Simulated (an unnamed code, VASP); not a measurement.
## One calculation of Al4SbP3, two programs

```
CELL_PARAMETERS angstrom
4.07539 0.00000 0.00000
0.00000 4.07539 0.00000
0.00000 0.00000 11.50407
ATOMIC_POSITIONS crystal
P 0.00000 0.00000 0.23502
P 0.50000 0.50000 0.00000
P 0.00000 0.00000 0.76498
Al 0.00000 0.50000 0.11737
Al 0.50000 0.00000 0.88263
Al 0.00000 0.50000 0.64704
Al 0.50000 0.00000 0.35296
Sb 0.50000 0.50000 0.50000
```

Alike in both runs: task single point; functional r2SCAN; k mesh 6 × 6 × 2; no spin polarisation.

|  | VASP | unnamed code |
| --- | --- | --- |
| version | VASP 6.6.1 | unnamed code |
| potentials or method | VASP PAW PBE potentials, release 64 (P, Al, Sb) | plane waves, PAW |
| plane-wave cutoff (eV) | 520 | 500 |
| occupations | gaussian, width 0.01 eV | fixed |
| valence electrons in the cell | 32 | 42 |

```csv
,VASP,unnamed code,unnamed code less VASP
gap on the k mesh at the Fermi level (eV),1.10,1.10,+0.008
pressure (GPa),-4.2,-4.1,+0.12
rms of the force components (eV/Å),0.008,0.021,+0.0128
```

VASP's potentials were made for PBE, not for r2SCAN. VASP's potentials hold 32 valence electrons a cell and the unnamed code's 42, so a difference there can come from the potentials and not from the codes.

Spin-orbit coupling is off throughout.

Cost of the runs:

- unnamed code: 8.8 s of wall time on 2 threads of an Arm Neoverse V2, started by `dft run input.yaml --threads 2 --pin off --max-ram 3686MiB --backend cpu --events-out ev --progress --plain --runs-dir out`.

Each time is that of a single run on a host shared with other jobs, which can slow it. A run may also have computed things that aren't shown. The unnamed code was a development build. These times show the scale of the cost.
